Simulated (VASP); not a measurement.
Wanted: the native input for a VASP 6.6.1 run.

```
Task                   : single point
Functional             : PBEsol
Potentials or basis    : VASP PAW PBE potentials, release 64 (Ga_d, As, P)
Cutoff                 : 500 eV
k mesh                 : 1 × 1 × 1, shifted
Occupations            : fermi-dirac, width 0.05 eV
Spin                   : no spin polarisation
Dipole correction      : no
Further INCAR settings : LREAL = Auto; ALGO = Normal; EDIFF = 1e-06; NBANDS = 486; ISYM = -1
```

The structure of Ga16As11P5 lies in POSCAR:

```
Ga16As11P5
1.0
   11.7944099064     -0.0000000025      0.0000000000
   -0.0000019982     13.6585674582      0.0000000000
    0.0000000000      0.0000000000     12.9936295532
Ga As P
48 33 15
Direct
    0.0014990000      0.1660880000      0.0003530000
    0.0049120000      0.1694670000      0.4958330000
    0.3326630000      0.1703930000      0.0001630000
    0.3338720000      0.1659900000      0.4954330000
    0.1715190000      0.4157750000      0.9999460000
    0.1693450000      0.4133380000      0.4964530000
    0.0003730000      0.6717100000      0.0030790000
    0.9983490000      0.6645600000      0.4991310000
    0.6667040000      0.1647400000      0.9992760000
    0.6622940000      0.1647630000      0.4970970000
    0.4949530000      0.4150610000      0.9977350000
    0.4938660000      0.4156330000      0.4987540000
    0.3341880000      0.6733100000      0.0028700000
    0.3323300000      0.6739200000      0.4996520000
    0.1679550000      0.9136490000      0.9981950000
    0.1703160000      0.9194450000      0.5034030000
    0.8345330000      0.4180260000      0.0011990000
    0.8384230000      0.4181810000      0.4959000000
    0.6664550000      0.6673440000      0.0006650000
    0.6710810000      0.6633920000      0.5020140000
    0.4954140000      0.9155980000      0.9996550000
    0.4957520000      0.9182800000      0.5024710000
    0.8378390000      0.9135940000      0.9965860000
    0.8352840000      0.9167420000      0.5060010000
    0.1666090000      0.0806620000      0.2555980000
    0.1668080000      0.0798230000      0.7470000000
    0.0011870000      0.3338700000      0.2546800000
    0.9993790000      0.3329270000      0.7491540000
    0.4986830000      0.0823040000      0.2551530000
    0.4993320000      0.0772880000      0.7475370000
    0.3324330000      0.3337630000      0.2555860000
    0.3330750000      0.3319010000      0.7546290000
    0.1668080000      0.5890240000      0.2454430000
    0.1666310000      0.5840170000      0.7512250000
    0.9997950000      0.8295570000      0.2500000000
    0.0010940000      0.8367700000      0.7517450000
    0.8336350000      0.0816890000      0.2498000000
    0.8329990000      0.0779970000      0.7463640000
    0.6654710000      0.3344960000      0.2492730000
    0.6664380000      0.3320340000      0.7482990000
    0.4945660000      0.5859930000      0.2485000000
    0.5035040000      0.5872800000      0.7480200000
    0.3325440000      0.8300000000      0.2555890000
    0.3325660000      0.8379620000      0.7526560000
    0.8376450000      0.5862230000      0.2537910000
    0.8291960000      0.5866090000      0.7491250000
    0.6664770000      0.8336590000      0.2520720000
    0.6657100000      0.8325140000      0.7437130000
    0.0017300000      0.1666820000      0.1890160000
    0.0000420000      0.1652940000      0.6841060000
    0.3323590000      0.1670480000      0.1893680000
    0.3342210000      0.1653590000      0.6845560000
    0.1675500000      0.4188290000      0.1881390000
    0.1678640000      0.4164000000      0.6858370000
    0.9993780000      0.6686810000      0.6872690000
    0.6658160000      0.1659880000      0.1876610000
    0.6657540000      0.1637660000      0.6851390000
    0.4972860000      0.4177660000      0.1861980000
    0.4988270000      0.4177850000      0.6873320000
    0.3334600000      0.6706300000      0.6875980000
    0.1673790000      0.9141590000      0.1872880000
    0.8349650000      0.4184710000      0.1893940000
    0.8331500000      0.4185420000      0.6846450000
    0.6671080000      0.6667550000      0.1887510000
    0.4980700000      0.9155470000      0.1885910000
    0.8342980000      0.9147450000      0.1850280000
    0.1678090000      0.0818370000      0.9356400000
    0.0016000000      0.3335190000      0.9371230000
    0.4975560000      0.0828520000      0.9358890000
    0.1679520000      0.5832390000      0.4345610000
    0.1677260000      0.5852780000      0.9399030000
    0.0019230000      0.8333980000      0.4385470000
    0.8342670000      0.0831890000      0.4376820000
    0.8346660000      0.0816030000      0.9350470000
    0.6654620000      0.3342020000      0.4369620000
    0.6662300000      0.3330860000      0.9369080000
    0.4978630000      0.5848310000      0.4371820000
    0.4982010000      0.5842490000      0.9369010000
    0.8341650000      0.5853240000      0.9372940000
    0.6661730000      0.8332740000      0.4409360000
    0.6651630000      0.8335090000      0.9333210000
    0.0001440000      0.6678710000      0.1870840000
    0.3326760000      0.6696610000      0.1869780000
    0.1672310000      0.9166650000      0.6877500000
    0.6673770000      0.6678620000      0.6852660000
    0.4989030000      0.9147580000      0.6862090000
    0.8340280000      0.9142400000      0.6886680000
    0.1680210000      0.0830590000      0.4385620000
    0.0026030000      0.3339610000      0.4371400000
    0.4977350000      0.0816170000      0.4380870000
    0.3325580000      0.3304020000      0.4375020000
    0.3323010000      0.3325830000      0.9372820000
    0.0027370000      0.8334150000      0.9360790000
    0.3321650000      0.8368720000      0.4389320000
    0.3323340000      0.8344280000      0.9364620000
    0.8349880000      0.5829490000      0.4372280000
```

These files were run (other wordings do the same):

INCAR

```
SYSTEM = Ga16As11P5
PREC     = Accurate       ! precision mode
ENCUT    = 500            ! plane-wave cutoff, eV
EDIFF    = 1E-6           ! SCF threshold, eV
ISMEAR   = -1             ! smearing method
SIGMA    = 0.05           ! smearing width, eV
LREAL    = Auto         
LASPH    = .TRUE.         ! aspherical terms in the spheres
NELM     = 120            ! most SCF steps
ALGO     = Normal         ! electronic algorithm
ISIF     = 2              ! what is computed and relaxed
LWAVE    = .FALSE.        ! write WAVECAR
LCHARG   = .TRUE.         ! write CHGCAR
GGA      = PS             ! functional
LELF     = .TRUE.         ! ELF
LVHAR    = .TRUE.       
NBANDS   = 486            ! bands
ISYM     = -1           
GGA_COMPAT= .FALSE.      
KPAR     = 1
```

KPOINTS

```
explicit points
1
Reciprocal
  0.25000000   0.25000000   0.25000000 1
```

Potentials or basis: VASP PAW PBE potentials, release 64 (Ga_d, As, P).

Run with:

```sh
$ cat potpaw_PBE.64/Ga_d/POTCAR potpaw_PBE.64/As/POTCAR potpaw_PBE.64/P/POTCAR > POTCAR
$ mpirun -np 4 vasp_std > vasp.out
```

It gave:

* Pressure: 0.1 GPa
* Largest force: 0.034 eV/Å
* Band gap on the k mesh: 1.33 eV

Caveat: the PAW data sets were made with another functional, which shifts forces and pressure a little; a shifted mesh leaves out Γ, where band edges can lie.

It took 14 min on 4 MPI ranks on Intel(R) Xeon(R) Platinum 8488C (Sapphire Rapids), on a shared host, peak memory 0.72 GiB a rank.
